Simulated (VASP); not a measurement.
Set up this calculation in VASP 6.6.1, as the native input.

* Task: single point
* Functional: r2SCAN
* Potentials or basis: VASP PAW PBE potentials, release 64 (B_h, N_h)
* Cutoff: 1460 eV
* k mesh: 8 × 8 × 5
* Occupations: gaussian, width 0.01 eV
* Spin: no spin polarisation
* Dipole correction: no
* Further INCAR settings: ALGO = Normal; EDIFF = 1e-06; NBANDS = 16

Crystal: BN.

```
CELL_PARAMETERS angstrom
2.54400 0.00000 0.00000
-1.27200 2.20317 0.00000
0.00000 0.00000 4.20774
ATOMIC_POSITIONS crystal
B 0.66667 0.33333 0.00020
B 0.33333 0.66667 0.50020
N 0.66667 0.33333 0.37480
N 0.33333 0.66667 0.87480
```

One way to write it, as run:

POSCAR

```
BN
1.0
    2.5439959542      0.0000000000      0.0000000000
   -1.2719979771      2.2031651235      0.0000000000
    0.0000000000      0.0000000000      4.2077357024
B N
2 2
Direct
    0.6666666667      0.3333333333      0.0001960257
    0.3333333333      0.6666666667      0.5001960257
    0.6666666667      0.3333333333      0.3748039743
    0.3333333333      0.6666666667      0.8748039743
```

INCAR.step1

```
ALGO = Normal
EDIFF = 1E-5
ENCUT = 1460
GGA = PE
GGA_COMPAT = False
ISMEAR = 0
LASPH = True
LCHARG = False
LREAL = False
LWAVE = True
NBANDS = 16
NELM = 120
PREC = Accurate
SIGMA = 0.01
```

INCAR.step2

```
ALGO = Normal
EDIFF = 1E-6
ENCUT = 1460
GGA_COMPAT = False
ISIF = 2
ISMEAR = 0
ISTART = 1
LASPH = True
LCHARG = True
LELF = True
LMIXTAU = True
LREAL = False
LVHAR = True
LWAVE = False
METAGGA = R2SCAN
NBANDS = 16
NELM = 120
PREC = Accurate
SIGMA = 0.01
```

KPOINTS

```
k-points
0
Gamma
  8 8 5
```

Potentials or basis: VASP PAW PBE potentials, release 64 (B_h, N_h).

Run with:

```console
$ cat potpaw_PBE.64/B_h/POTCAR potpaw_PBE.64/N_h/POTCAR > POTCAR
$ cp INCAR.step1 INCAR
$ mpirun -np 1 vasp_std > vasp.out
$ cp INCAR.step2 INCAR
$ mpirun -np 1 vasp_std > vasp.out
```

Results of the run:

```json
{
 "Pressure": "-0.5 GPa",
 "Band gap on the k mesh": "6.06 eV (least direct gap 8.99 eV)"
}
```

Caveat: the PAW data sets were made with another functional, which shifts forces and pressure a little.

It took 2.3 min on 1 thread of AMD EPYC 7R13 Processor (Zen 3), with other jobs on the host, peak memory 0.21 GiB.
